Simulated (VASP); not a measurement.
# InGaO (P6_3/mmc) in VASP: a series of runs

Runs on InGaO. Level: PBE. Tasks: single point.

Everything below comes from runs of VASP 6.6.1. Logs are shortened: lines on timing, memory, paths and dates and some standing lists are left out, and cuts for length are marked.

**1. The cell of the first run**

Symmetry: P6_3/mmc, No. 194, hexagonal system. The conventional cell has a = 4.130 Å, b = 4.130 Å, c = 7.388 Å, α = 90.00°, β = 90.00°, γ = 120.00°. In (site symmetry -3m) has 6 Ga at 3.02 Å and 6 O at 3.02 Å and 2 In at 3.69 Å within 4.0 Å. Ga (site symmetry -6m2) has 3 O at 2.38 Å and 6 In at 3.02 Å within 3.2 Å. Within 3.2 Å of O (site symmetry -6m2) lie 3 Ga at 2.38 Å and 6 In at 3.02 Å.

**2. Single point, PBE**

File INCAR:

```
SYSTEM = InGaO
ALGO = Normal
EDIFF = 1E-6
ENCUT = 520
GGA = PE
ISIF = 2
ISMEAR = 0
LASPH = .True.
LCHARG = .True.
LELF = .True.
LREAL = .False.
LVHAR = .True.
LWAVE = .False.
NBANDS = 41
NELM = 60
PREC = Accurate
SIGMA = 0.1
```

File KPOINTS:

```
k-points
0
Gamma
  6 6 4
  0 0 0
```

File POSCAR:

```
InGaO
1.0
    4.1303400200      0.0000000000      0.0000000000
   -2.0651700100      3.5769793800      0.0000000000
    0.0000000000      0.0000000000      7.3879896600
In Ga O
2 2 2
Direct
    0.0000000000      0.0000000000      0.0000000000
    0.0000000000      0.0000000000      0.5000000000
    0.3333333300      0.6666666700      0.7500000000
    0.6666666700      0.3333333300      0.2500000000
    0.3333333300      0.6666666700      0.2500000000
    0.6666666700      0.3333333300      0.7500000000
```

Potentials or basis: VASP PAW PBE potentials, release 64 (In_d, Ga_d, O).

Run with:

```sh
$ cat potpaw_PBE.64/In_d/POTCAR potpaw_PBE.64/Ga_d/POTCAR potpaw_PBE.64/O/POTCAR > POTCAR
$ mpirun -np 1 vasp_std > vasp.out
```

OUTCAR:

```text
SYSTEM = InGaO
   EDIFF = 1E-6
   ENCUT = 520
   GGA = PE
   ISIF = 2
   ISMEAR = 0
   LASPH = .True.
   LREAL = .False.
   NELM = 60
   PREC = Accurate

 ion  position               nearest neighbor table
   1  0.000  0.000  0.000-   3 3.02   4 3.02   3 3.02   4 3.02   4 3.02   3 3.02   2 3.69   2 3.69

   2  0.000  0.000  0.500-   3 3.02   4 3.02   3 3.02   4 3.02   4 3.02   3 3.02   1 3.69   1 3.69

   3  0.333  0.667  0.750-   6 2.38   6 2.38   6 2.38   1 3.02   2 3.02   2 3.02   1 3.02   2 3.02
                             1 3.02
   4  0.667  0.333  0.250-   5 2.38   5 2.38   5 2.38   1 3.02   2 3.02   1 3.02   2 3.02   1 3.02
                             2 3.02
   5  0.333  0.667  0.250-   4 2.38   4 2.38   4 2.38
   6  0.667  0.333  0.750-   3 2.38   3 2.38   3 2.38

  LATTYP: Found a hexagonal cell.
 ALAT       =     4.1303400200
 C/A-ratio  =     1.7887122184

  Lattice vectors:

 A1 = (   4.1303400200,   0.0000000000,   0.0000000000)
 A2 = (  -2.0651700100,   3.5769793800,   0.0000000000)
 A3 = (   0.0000000000,   0.0000000000,   7.3879896600)

Analysis of symmetry for initial positions (statically):
=====================================================================
 Subroutine PRICEL returns:
 Original cell was already a primitive cell.

 Routine SETGRP: Setting up the symmetry group for a
 hexagonal supercell.

 Subroutine GETGRP returns: Found 24 space group operations
 (whereof 12 operations were pure point group operations)
 out of a pool of 24 trial point group operations.

The static configuration has the point symmetry D_3d.
 The point group associated with its full space group is D_6h.

Analysis of symmetry for dynamics (positions and initial velocities):
=====================================================================
 Subroutine PRICEL returns:
 Original cell was already a primitive cell.

 Routine SETGRP: Setting up the symmetry group for a
 hexagonal supercell.

 Subroutine GETGRP returns: Found 24 space group operations
 (whereof 12 operations were pure point group operations)
 out of a pool of 24 trial point group operations.

The dynamic configuration has the point symmetry D_3d.
 The point group associated with its full space group is D_6h.

 Subroutine INISYM returns: Found 24 space group operations
 (whereof 12 operations are pure point group operations),
 and found     1 'primitive' translations

----------------------------------------------------------------------------------------

                                     Primitive cell

  volume of cell :     109.1512

  direct lattice vectors                    reciprocal lattice vectors
     4.130340020  0.000000000  0.000000000     0.242110818  0.139782746  0.000000000
    -2.065170010  3.576979380  0.000000000     0.000000000  0.279565492  0.000000000
     0.000000000  0.000000000  7.387989660     0.000000000  0.000000000  0.135354819

  length of vectors
     4.130340020  4.130340017  7.387989660     0.279565492  0.279565492  0.135354819

  position of ions in fractional coordinates (direct lattice)
     0.000000000  0.000000000  0.000000000
     0.000000000  0.000000000  0.500000000
     0.333333330  0.666666670  0.750000000
     0.666666670  0.333333330  0.250000000
     0.333333330  0.666666670  0.250000000
     0.666666670  0.333333330  0.750000000

  ion indices of the primitive-cell ions
   primitive index   ion index
                 1           1
                 2           2
                 3           3
                 4           4
                 5           5
                 6           6

----------------------------------------------------------------------------------------

 KPOINTS: k-points

Automatic generation of k-mesh.
 Grid dimensions read from file:
 generate k-points for:    6    6    4

 Generating k-lattice:

  Cartesian coordinates                     Fractional coordinates (reciprocal lattice)
     0.040351803  0.023297124  0.000000000     0.166666667  0.000000000  0.000000000
     0.000000000  0.046594249  0.000000000     0.000000000  0.166666667  0.000000000
     0.000000000  0.000000000  0.033838705     0.000000000  0.000000000  0.250000000

  Length of vectors
     0.046594249  0.046594249  0.033838705

  Shift w.r.t. Gamma in fractional coordinates (k-lattice)
     0.000000000  0.000000000  0.000000000

 Subroutine IBZKPT returns following result:
 ===========================================

 Found     21 irreducible k-points:

 Following reciprocal coordinates:
            Coordinates               Weight
  0.000000  0.000000  0.000000      1.000000
  0.166667  0.000000  0.000000      6.000000
  0.333333  0.000000  0.000000      6.000000
  0.500000  0.000000  0.000000      3.000000
  0.166667  0.166667  0.000000      6.000000
  0.333333  0.166667  0.000000     12.000000
[... 13 lines left out ...]
  0.333333  0.166667  0.500000     12.000000
  0.333333  0.333333  0.500000      2.000000
   k-points           NKPTS =     21   k-points in BZ     NKDIM =     21   number of bands    NBANDS=     41
   number of dos      NEDOS =    301   number of ions     NIONS =      6
   total plane-waves  NPLWV =  57344
   dimension x,y,z NGX =    32 NGY =   32 NGZ =   56
   dimension x,y,z NGXF=    64 NGYF=   64 NGZF=  112
   ions per type =               2   2   2
   NGX,Y,Z   is equivalent  to a cutoff of  12.88, 12.88, 12.60 a.u.
   NGXF,Y,Z  is equivalent  to a cutoff of  25.76, 25.76, 25.20 a.u.
 SYSTEM =  InGaO
   PREC   = accura    normal or accurate (medium, high low for compatibility)
   ISTART =      0    job   : 0-new  1-cont  2-samecut
   ICHARG =      2    charge: 1-file 2-atom 10-const
   ISPIN  =      1    spin polarized calculation?
   LNONCOLLINEAR =      F non collinear calculations
   LSORBIT =      F    spin-orbit coupling
   LASPH  =      T    aspherical Exc in radial PAW
   ENCUT  =  520.0 eV  38.22 Ry    6.18 a.u.   7.68  7.68 13.74*2*pi/ulx,y,z
   NELM   =     60;   NELMIN=  2; NELMDL= -5     # of ELM steps
   EDIFF  = 0.1E-05   stopping-criterion for ELM
   LREAL  =      F    real-space projection
[... 7 lines left out ...]
   TEBEG  =    0.0;   TEEND  =   0.0 temperature during run
   PSTRESS=    0.0 pullay stress
   NELECT =      64.0000    total number of electrons
   NUPDOWN=      -1.0000    fix difference up-down
   EMIN   =  10.00;   EMAX   =-10.00  energy-range for DOS
   EFERMI =   0.00;   METHOD = LEGACY
   ISMEAR =     0;   SIGMA  =   0.10  broadening in eV -4-tet -1-fermi 0-gaus
   EFERMI_NEDOS =   21; number of points for ismear=-14 and -15
   IALGO  =     38    algorithm
   IMIX   =      4    mixing-type and parameters
     AMIX     =   0.40;   BMIX     =  1.00
     AMIX_MAG =   1.60;   BMIX_MAG =  1.00
  volume/ion in A,a.u.               =      18.19       122.76
  Fermi-wavevector in a.u.,A,eV,Ry     =   1.370225  2.589350 25.545175  1.877517
  Thomas-Fermi vector in A             =   2.496030
   LORBIT       =      0    0 simple, 1 ext, 2 COOP (PROOUT), +10 PAW based schemes
   GGA     = PE    functional components
   LHFCALC =     F    Hartree Fock is set to
   AEXX    =    0.0000 exact exchange contribution
   IVDW    =     0    specifies the selected vdW correction
   LEPSILON=     F    determine dielectric tensor
   LRPA    =     F    only Hartree local field effects (RPA)
 non-spin polarized calculation
 Gauss-broadening in eV      SIGMA  =   0.10
  energy-cutoff  :      520.00
  volume of cell :      109.15
 maximum number of plane-waves:      2992
 NGX is ok and might be reduce to    32
   NGX = 15   NGY = 15   NGZ = 27

 number of electron      64.0000009 magnetization

 Free energy of the ion-electron system (eV)
  ---------------------------------------------------
  ext. energy  EPLUGINS =         0.00000000
  ---------------------------------------------------
  free energy    TOTEN  =       -21.91024124 eV

  energy without entropy =      -21.90541828  energy(sigma->0) =      -21.90782976

 E-fermi :   5.6627     XC(G=0): -10.4789

 val. band max:        5.6607620503   @ k =   0.3333   0.3333   0.5000
 cond. band min:       5.7260344089   @ k =   0.3333   0.3333   0.2500
 fundamental gap:      0.0652723587
 Fermi energy:         5.6626921058

 k-point     1 :       0.0000    0.0000    0.0000
  band No.  band energies     occupation
      1     -11.7174      2.00000
      2     -11.6093      2.00000
      3      -9.2390      2.00000
      4      -9.2390      2.00000
      5      -9.1749      2.00000
      6      -9.1749      2.00000
[... 33 lines left out ...]
     40      10.7080      0.00000
     41      11.6333      0.00000

 k-point     2 :       0.1667    0.0000    0.0000
  band No.  band energies     occupation
      1     -11.6710      2.00000
      2     -11.5935      2.00000
      3      -9.2309      2.00000
      4      -9.2160      2.00000
      5      -9.1596      2.00000
      6      -9.1565      2.00000
[... 33 lines left out ...]
     40      12.3643      0.00000
     41      12.6702      0.00000

 k-point     3 :       0.3333    0.0000    0.0000
  band No.  band energies     occupation
      1     -11.5831      2.00000
      2     -11.5563      2.00000
      3      -9.2189      2.00000
      4      -9.1594      2.00000
      5      -9.1543      2.00000
      6      -9.1334      2.00000
[... 33 lines left out ...]
     40      11.8277      0.00000
     41      12.8600      0.00000

 k-point     4 :       0.5000    0.0000    0.0000
  band No.  band energies     occupation
      1     -11.5548      2.00000
      2     -11.5216      2.00000
      3      -9.2158      2.00000
      4      -9.1516      2.00000
      5      -9.1266      2.00000
      6      -9.1109      2.00000
[... 693 lines left out ...]
     40      11.3636      0.00000
     41      14.2063      0.00000

 k-point    20 :       0.3333    0.1667    0.5000
  band No.  band energies     occupation
      1     -11.5382      2.00000
      2     -11.5382      2.00000
      3      -9.1858      2.00000
      4      -9.1858      2.00000
      5      -9.1367      2.00000
      6      -9.1367      2.00000
[... 33 lines left out ...]
     40      11.2564      0.00000
     41      14.2982      0.00000

 k-point    21 :       0.3333    0.3333    0.5000
  band No.  band energies     occupation
      1     -11.5228      2.00000
      2     -11.5228      2.00000
      3      -9.1878      2.00000
      4      -9.1878      2.00000
      5      -9.1215      2.00000
      6      -9.1215      2.00000
[... 33 lines left out ...]
     40      10.2190      0.00000
     41      15.0510      0.00000

------------------------ aborting loop because EDIFF is reached ----------------------------------------

  FORCE on cell =-STRESS in cart. coord.  units (eV):
  Direction    XX          YY          ZZ          XY          YZ          ZX
  --------------------------------------------------------------------------------------
  -------------------------------------------------------------------------------------
  Total       -0.5371745     -0.5371745      2.8352098      0.0000000      0.0000000      0.0000000
  in kB       -7.8849234     -7.8849234     41.6166646      0.0000000      0.0000000      0.0000000
  external PRESSURE =       8.6156059 kB  Pullay stress =       0.0000000 kB

 VOLUME and BASIS-vectors are now :
 -----------------------------------------------------------------------------
  energy-cutoff  :      520.00
  volume of cell :      109.15
      direct lattice vectors                 reciprocal lattice vectors
     4.130340020  0.000000000  0.000000000     0.242110818  0.139782746  0.000000000
    -2.065170010  3.576979380  0.000000000     0.000000000  0.279565492  0.000000000
     0.000000000  0.000000000  7.387989660     0.000000000  0.000000000  0.135354819

 POSITION                                       TOTAL-FORCE (eV/Angst)
 -----------------------------------------------------------------------------------
      0.00000      0.00000      0.00000        -0.000000      0.000000      0.000000
      0.00000      0.00000      3.69399        -0.000000      0.000000      0.000000
     -0.00000      2.38465      5.54099         0.000000     -0.000000     -0.000000
      2.06517      1.19233      1.84700        -0.000000      0.000000     -0.000000
     -0.00000      2.38465      1.84700         0.000000     -0.000000      0.000000
      2.06517      1.19233      5.54099        -0.000000      0.000000      0.000000
 -----------------------------------------------------------------------------------
    total drift:                               -0.000000      0.000000     -0.000000

  FREE ENERGIE OF THE ION-ELECTRON SYSTEM (eV)
  ---------------------------------------------------
  free  energy   TOTEN  =       -21.9102412385 eV

  energy  without entropy=      -21.9054182816  energy(sigma->0) =      -21.90782976
```

It took 85 s on 1 thread of Intel Xeon Platinum 8488C (Sapphire Rapids), shared host; peak memory 0.27 GiB.

What came out:

- Free energy: -21.9102 eV
- Pressure: 0.9 GPa
- Band gap on the k mesh: zero (band 32 reaches 7.12 eV, above the bottom of band 33 at 5.66 eV)

Stress tensor (GPa, compression positive):
```
-0.79  0.00  0.00
 0.00 -0.79  0.00
 0.00  0.00  4.16
```

Levels at points of the mesh, in eV from the Fermi level:
```
           k point  band 28  band 29  band 30  band 31  band 32  band 33  band 34  band 35  band 36  band 37
(0.00, 0.00, 0.00)    -2.93    -2.93    -2.69    -0.41     1.46     1.99     1.99     2.29     4.09     4.09
(0.50, 0.00, 0.00)    -3.31    -3.19    -2.51    -1.77    -0.09     0.23     1.21     2.97     3.15     3.23
(0.00, 0.00, 0.50)    -2.94    -2.94    -2.94    -0.31    -0.31     2.62     2.62     2.62     2.62     3.95
(0.50, 0.00, 0.50)    -3.64    -2.88    -2.88    -0.47    -0.47     0.65     0.65     2.49     2.49     3.06
```

Caveat: spin-orbit coupling is left out, which moves the levels of the heavy elements.

**3. Single point, PBE**

This run uses another cell than the first one, of 19.67 Å³/atom, 1.081 times its volume.

File INCAR:

```
SYSTEM = InGaO
PREC = Accurate ; ENCUT = 520
EDIFF = 1E-6 ; ISMEAR = 0
SIGMA = 0.1 ; LREAL = .False.
LASPH = .True. ; NELM = 80
ALGO = Normal ; ISIF = 2
LWAVE = .False. ; LCHARG = .False.
GGA = PE ; NBANDS = 41
```

File KPOINTS:

```
Automatic mesh
0
Gamma
  12 12 4
  0 0 0
```

File POSCAR:

```
InGaO
1.0
    3.3848774565      0.0000000000      0.0000000000
   -1.6924387283      2.9313898660      0.0000000000
    0.0000000000      0.0000000000     11.8941617222
In Ga O
2 2 2
Direct
    0.0000000000      0.0000000000      0.0000000000
    0.0000000000      0.0000000000      0.5000000000
    0.3333333333      0.6666666667      0.7500000000
    0.6666666667      0.3333333333      0.2500000000
    0.3333333333      0.6666666667      0.2500000000
    0.6666666667      0.3333333333      0.7500000000
```

Potentials or basis: VASP PAW PBE potentials, release 64 (In_d, Ga_d, O).

Run with:

```sh
$ cat potpaw_PBE.64/In_d/POTCAR potpaw_PBE.64/Ga_d/POTCAR potpaw_PBE.64/O/POTCAR > POTCAR
$ mpirun -np 1 vasp_std > vasp.out
```

Wall time 4.1 min (1 thread of Intel Xeon Platinum 8488C (Sapphire Rapids), shared host); peak memory 0.4 GiB.

The run converged. Its results:

| Item | Value |
| --- | --- |
| Free energy | -24.3029 eV |
| Pressure | 0.2 GPa |
| Band gap on the k mesh | zero (band 32 reaches 5.91 eV, above the bottom of band 33 at 5.32 eV) |

Stress tensor (GPa, compression positive):
```
 0.32  0.00  0.00
 0.00  0.32  0.00
 0.00  0.00 -0.05
```

Levels at points of the mesh, in eV from the Fermi level:
| k point | band 28 | band 29 | band 30 | band 31 | band 32 | band 33 | band 34 | band 35 | band 36 | band 37 |
| --- | --- | --- | --- | --- | --- | --- | --- | --- | --- | --- |
| (0.00, 0.00, 0.00) | -4.92 | -4.92 | -4.36 | -4.26 | -2.42 | -0.15 | 1.96 | 4.03 | 6.74 | 6.74 |
| (0.50, 0.00, 0.00) | -4.55 | -3.38 | -3.22 | -2.19 | -1.89 | 0.30 | 1.03 | 1.08 | 1.81 | 2.19 |
| (0.00, 0.00, 0.50) | -4.92 | -4.92 | -4.92 | -3.12 | -3.12 | 0.75 | 0.75 | 5.81 | 5.81 | 6.88 |
| (0.50, 0.00, 0.50) | -4.60 | -3.38 | -3.38 | -1.91 | -1.91 | 0.33 | 0.33 | 1.53 | 1.53 | 3.47 |

Caveat: spin-orbit coupling is left out, which moves the levels of the heavy elements.

**4. Single point, PBE**

This run uses another cell than the first one, of 19.67 Å³/atom, 1.081 times its volume.

File INCAR:

```
PREC     = Accurate       # precision mode
ENCUT    = 520            # plane-wave cutoff, eV
EDIFF    = 1E-6           # SCF threshold, eV
ISMEAR   = 0              # smearing method
SIGMA    = 0.1            # smearing width, eV
LREAL    = False          # projectors in reciprocal space
LASPH    = True           # aspherical terms in the spheres
NELM     = 100            # most SCF steps
ALGO     = Normal         # electronic algorithm
ISIF     = 2              # what is computed and relaxed
LWAVE    = False          # write WAVECAR
LCHARG   = True           # write CHGCAR
GGA      = PE             # functional
LELF     = True           # ELF
LVHAR    = True         
NBANDS   = 41             # bands
```

File KPOINTS:

```
Automatic mesh
0
Gamma
  12 12 6
```

POSCAR is that of step 3.

Run with:

```sh
$ cat potpaw_PBE.64/In_d/POTCAR potpaw_PBE.64/Ga_d/POTCAR potpaw_PBE.64/O/POTCAR > POTCAR
$ mpirun -np 1 vasp_std > vasp.out
```

It took 4.6 min on 1 thread of Intel Xeon Platinum 8488C (Sapphire Rapids), shared host; peak memory 0.47 GiB.

The run converged. Its results:

```yaml
Free_energy: -24.3013 eV
Pressure: 0.2 GPa
Band_gap_on_the_k_mesh: zero (band 32 reaches 5.91 eV, above the bottom of band 33 at 5.32 eV)
```

Stress tensor (GPa, compression positive):
```
 0.32  0.00  0.00
 0.00  0.32  0.00
 0.00  0.00 -0.08
```

Levels at points of the mesh, in eV from the Fermi level:
```
           k point  band 30  band 31  band 32  band 33  band 34  band 35
(0.00, 0.00, 0.00)    -4.35    -4.25    -2.41    -0.15     1.97     4.04
(0.50, 0.00, 0.00)    -3.21    -2.19    -1.89     0.31     1.03     1.08
(0.00, 0.00, 0.50)    -4.91    -3.11    -3.11     0.76     0.76     5.82
(0.50, 0.00, 0.50)    -3.37    -1.91    -1.91     0.34     0.34     1.53
```

Caveat: spin-orbit coupling is left out, which moves the levels of the heavy elements.

**5. Summary**

| cell | k mesh | gap on the mesh (eV) | pressure (GPa) |
| --- | --- | --- | --- |
| a = 4.130, b = 4.130, c = 7.388 Å, angles 90.0, 90.0, 120.0°, 6 atoms | 6 × 6 × 4 | none | 0.9 |
| a = 3.385, b = 3.385, c = 11.894 Å, angles 90.0, 90.0, 120.0°, 6 atoms | 12 × 12 × 4 | none | 0.2 |
| a = 3.385, b = 3.385, c = 11.894 Å, angles 90.0, 90.0, 120.0°, 6 atoms | 12 × 12 × 6 | none | 0.2 |

Alike in all rows: task single point; level PBE; potentials or basis VASP PAW PBE potentials, release 64 (In_d, Ga_d, O); no spin polarisation; cutoff (eV) 520; smearing gaussian 0.1 eV.

Caveats: spin-orbit coupling is left out, which moves the levels of the heavy elements.

Total energies depend on the potentials used, so only differences within one code and one set of settings carry meaning.
